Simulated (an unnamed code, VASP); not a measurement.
# One calculation of HgTe, two programs

INCAR

```
SYSTEM = HgTe
PREC = Accurate ; ENCUT = 520
EDIFF = 1E-6 ; ISMEAR = 0
SIGMA = 0.15 ; LREAL = .False.
LASPH = .True. ; NELM = 80
ALGO = Normal ; ISIF = 2
LWAVE = .False. ; LCHARG = .False.
GGA = PS ; NBANDS = 26
```

Contents of KPOINTS:

```
Automatic mesh
0
Gamma
  12 12 8
  0 0 0
```

Contents of POSCAR:

```
HgTe
1.0
    2.9995453784     -3.0001352822      0.0000000000
    2.9995453784      3.0001352822      0.0000000000
    0.0000000000      0.0000000000      6.0086701413
Hg Te
2 2
Direct
    0.2551189716      0.7448810284      0.7500000000
    0.7554825018      0.2445174982      0.2500000000
    0.7415337499      0.2584662501      0.7500000000
    0.2418003349      0.7581996651      0.2500000000
```

Input for the unnamed code:

```yaml
crystal:
  lattice:
    - [2.9995453784, -3.0001352822, 0.0]
    - [2.9995453784, 3.0001352822, 0.0]
    - [0.0, 0.0, 6.0086701413]
  atoms:
    - { symbol: Hg, position: [0.2551189716, 0.7448810284, 0.75] }
    - { symbol: Hg, position: [0.7554825018, 0.2445174982, 0.25] }
    - { symbol: Te, position: [0.7415337499, 0.2584662501, 0.75] }
    - { symbol: Te, position: [0.2418003349, 0.7581996651, 0.25] }
basis:
  ecutwfc: 420
kpoints:
  mp_grid: { grid: [12, 12, 8] }
hamiltonian:
  xc: pbesol
scf:
  occupations: { method: gaussian, width: 0.15 }
output:
  forces: true
  stress: true
  eigenvalues: true
```

Change from the starting cell: mode 7 (91.4 1/cm) frozen in, largest displacement +0.050 Å.

Alike in both runs: task single point; functional PBEsol; k mesh 12 × 12 × 8; occupations gaussian, width 0.15 eV; no spin polarisation.

```csv
,VASP,unnamed code
version,VASP 6.6.1,unnamed code
potentials or method,"VASP PAW PBE potentials, release 64 (Hg, Te), cutoff 520 eV","scalar-relativistic, plane waves, PAW"
valence electrons in the cell,36,72
```

```csv
,VASP,unnamed code,unnamed code less VASP
gap on the k mesh at the Fermi level (eV),none,none,-
pressure (GPa),0.4,0.2,-0.22
"traceless stress, the component that is largest in VASP (GPa)",0.35,0.34,-0.006
rms of the force components (eV/Å),0.120,0.118,-0.0025
```

VASP's potentials were made for PBE, not for PBEsol. Atom by atom the forces differ by 0.002 eV/Å (rms over components). A gap of «none» marks a metal or a gap that the smearing closes. VASP's potentials hold 36 valence electrons a cell and the unnamed code's 72, so a difference there can come from the potentials and not from the codes.

Spin-orbit coupling is off throughout.

Cost of the runs:

|  | unnamed code | VASP |
| --- | --- | --- |
| wall time | 21 s | not given |
| run on | 2 threads | 1 core |
| processor | Intel Xeon 6975P-C (Granite Rapids) | Intel Xeon 6975P-C (Granite Rapids) |
| launch command | `dft run input.yaml --threads 2 --pin off --max-ram 5120MiB --backend cpu --events-out ev --progress --plain --runs-dir out` | `mpirun -np 1 vasp_std > vasp.out` |

Each time is that of a single run on a shared host, so it is rough. A time includes anything else that the run computed. The unnamed code was a development build. These times show the scale of the cost.
